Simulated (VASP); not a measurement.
Set up this calculation in VASP 6.6.1, as the native input.

* Task: single point
* Functional: PBE
* Potentials or basis: VASP PAW PBE potentials, release 64 (Si, Se)
* Cutoff: 500 eV
* k mesh: 3 × 3 × 3
* Occupations: gaussian, width 0.1 eV
* Spin: no spin polarisation
* Dipole correction: no
* Further INCAR settings: ALGO = Normal; EDIFF = 1e-06; NBANDS = 32

The structure of SiSe3 lies in POSCAR:

```
SiSe3
1.0
    3.2704419984      1.8881905680      5.5037739581
   -3.2704419984      1.8881905680      5.5037739581
    0.0000000000     -3.7763811362      5.5037739581
Si Se
2 6
Direct
    0.5000000000      0.5000000000      0.5000000000
    0.0000000000      0.0000000000      0.0000000000
    0.1775000000      0.3225000000      0.7500000000
    0.7500000000      0.1775000000      0.3225000000
    0.3225000000      0.7500000000      0.1775000000
    0.8225000000      0.6775000000      0.2500000000
    0.2500000000      0.8225000000      0.6775000000
    0.6775000000      0.2500000000      0.8225000000
```

One way to write it, as run:

INCAR

```
PREC = Accurate
ENCUT = 500
EDIFF = 1E-6
ISMEAR = 0
SIGMA = 0.1
LREAL = F
LASPH = T
NELM = 120
ALGO = Normal
ISIF = 2
LWAVE = F
LCHARG = F
GGA = PE
NBANDS = 32
GGA_COMPAT = F
```

KPOINTS

```
regular mesh
0
Gamma
  3 3 3
```

Potentials or basis: VASP PAW PBE potentials, release 64 (Si, Se).

Command:

```sh
$ cat potpaw_PBE.64/Si/POTCAR potpaw_PBE.64/Se/POTCAR > POTCAR
$ mpirun -np 1 vasp_std > vasp.out
```

Results of the run:

```yaml
Pressure: 3.0 GPa
Largest_force: 0.515 eV/Å
Band_gap_on_the_k_mesh: zero (bands 22 and 23 overlap by 0.27 eV)
```

Caveat: the k points lie up to 0.39 Å⁻¹ apart.

It took 53 s on 1 thread of Intel(R) Xeon(R) Processor (Emerald Rapids) (shared host), peak memory 0.34 GiB.
